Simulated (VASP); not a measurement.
Write the native input for VASP 6.6.1 that does the following.

```yaml
Task: single point
Functional: PBE
Potentials_or_basis: VASP PAW PBE potentials, release 64 (Sb)
Cutoff: 400 eV
k_mesh: 12 × 12 × 12
Occupations: gaussian, width 0.05 eV
Spin: no spin polarisation
Dipole_correction: no
k_mesh_for_the_DOS: 18 × 18 × 18
Occupations_for_the_DOS: tetrahedron
Further_INCAR_settings: ALGO = Normal; EDIFF = 1e-06
```

The system is Sb.

```
Sb
1.0
     2.18821    1.26336    3.83932
    -2.18821    1.26336    3.83932
     0.00000   -2.52673    3.83932
Sb
2
Direct
  0.23279 0.23279 0.23279
  0.76721 0.76721 0.76721
```

These files were run (other wordings do the same):

POSCAR

```
Sb
1.0
    2.1882108619      1.2633641302      3.8393205373
   -2.1882108619      1.2633641302      3.8393205373
    0.0000000000     -2.5267282603      3.8393205373
Sb
2
Direct
    0.2327863852      0.2327863852      0.2327863852
    0.7672136148      0.7672136148      0.7672136148
```

INCAR.step1

```
ALGO     = Normal         # electronic algorithm
EDIFF    = 1E-6           # SCF threshold, eV
ENCUT    = 400            # plane-wave cutoff, eV
GGA      = PE             # functional
GGA_COMPAT= False        
ISIF     = 2              # what is computed and relaxed
ISMEAR   = 0              # smearing method
LASPH    = True           # aspherical terms in the spheres
LCHARG   = True           # write CHGCAR
LORBIT   = 11             # projections on sites
LREAL    = False          # projectors in reciprocal space
LWAVE    = False          # write WAVECAR
NBANDS   = 12             # bands
NEDOS    = 2001           # points of the DOS
NELM     = 120            # most SCF steps
PREC     = Accurate       # precision mode
SIGMA    = 0.05           # smearing width, eV
```

KPOINTS.step1

```
k-points
0
Gamma
  12 12 12
```

INCAR.step2

```
ALGO     = Normal         # electronic algorithm
EDIFF    = 1E-6           # SCF threshold, eV
ENCUT    = 400            # plane-wave cutoff, eV
GGA      = PE             # functional
GGA_COMPAT= False        
ICHARG   = 11             # starting density
ISIF     = 2              # what is computed and relaxed
ISMEAR   = -5             # smearing method
LASPH    = True           # aspherical terms in the spheres
LCHARG   = False          # write CHGCAR
LORBIT   = 11             # projections on sites
LREAL    = False          # projectors in reciprocal space
LWAVE    = False          # write WAVECAR
NEDOS    = 1001           # points of the DOS
NELM     = 120            # most SCF steps
PREC     = Accurate       # precision mode
SIGMA    = 0.05           # smearing width, eV
```

KPOINTS.step2

```
k-points
0
Gamma
  18 18 18
```

Potentials or basis: VASP PAW PBE potentials, release 64 (Sb).

Command:

```sh
$ cat potpaw_PBE.64/Sb/POTCAR > POTCAR
$ cp INCAR.step1 INCAR
$ cp KPOINTS.step1 KPOINTS
$ mpirun -np 1 vasp_std > vasp.out
$ cp INCAR.step2 INCAR
$ cp KPOINTS.step2 KPOINTS
$ mpirun -np 1 vasp_std > vasp.out
```

It gave:

| Quantity | Value |
| --- | --- |
| Valence electrons inside the program's atomic spheres | Sb 2.38 |

Wall time 6.9 min on 1 thread of Intel Xeon 8481C (shared host), peak memory 0.33 GiB.
